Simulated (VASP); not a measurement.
Crystal: CoSi.

```
Co Si
1.0
     3.99712    0.00000    0.00000
     0.00000    2.64515    0.00000
     0.00000    0.00000    4.08109
Co Si
2 2
Direct
  0.75000 0.00000 0.68700
  0.25000 0.00000 0.31300
  0.75000 0.50000 0.18800
  0.25000 0.50000 0.81200
```

```yaml
Program: VASP 6.6.1
Task: relaxation of cell and atoms
Functional: PBE
Potentials_or_basis: VASP PAW PBE potentials, release 64 (Co, Si)
Cutoff: 600 eV
k_mesh: 4 × 6 × 4
Occupations: gaussian, width 0.1 eV
Spin: no spin polarisation
```

At the start: pressure -0.6 GPa; volume 10.79 Å³/atom.

Question: How do energy, volume and symmetry change on relaxing?

Answer: Over 11 steps the energy falls by 53.0 meV/atom and the volume is 10.72 Å³/atom (-0.6 %); space group Pmma (No. 51, to 0.1 Å) before and after.

Step by step:
```
step  energy change (eV)  largest force (eV/Å)  pressure (GPa)  volume (Å³)
   1              0.0000                0.7411           -0.57        43.15
   2             -0.1300                0.4273            0.21        42.88
   3             -0.1348                0.3642            0.69        42.81
   4             -0.1636                0.2450           -0.97        43.07
   5             -0.1892                0.1788           -2.95        43.45
   6             -0.1814                0.1192           -5.67        44.21
   7             -0.1953                0.1394           -4.32        43.79
   8             -0.2087                0.0992           -1.64        43.22
   9             -0.2103                0.0840           -0.25        42.94
  10             -0.2114                0.0539           -0.19        42.92
  11             -0.2122                0.0040            0.00        42.89
```

Final structure:
```
Co Si
1.0
     4.02649    0.00000    0.00000
     0.00000    2.60770    0.00000
     0.00000    0.00000    4.08452
Co Si
2 2
Direct
  0.75000 0.00000 0.71994
  0.25000 0.00000 0.28006
  0.75000 0.50000 0.22590
  0.25000 0.50000 0.77410
```

Caveat: the k points lie up to 0.40 Å⁻¹ apart in the final cell, too coarse for converged energies and pressures of a metal; the run has no spin polarisation.

Timing: the PBE cell relaxation behind this (4 atoms in its input) needed 2.6 min of wall time on one MPI rank of Intel Xeon Platinum 8375C (Ice Lake). The command was `mpirun -np 1 vasp_std > vasp.out`. The host was shared with other jobs, which can slow a run.
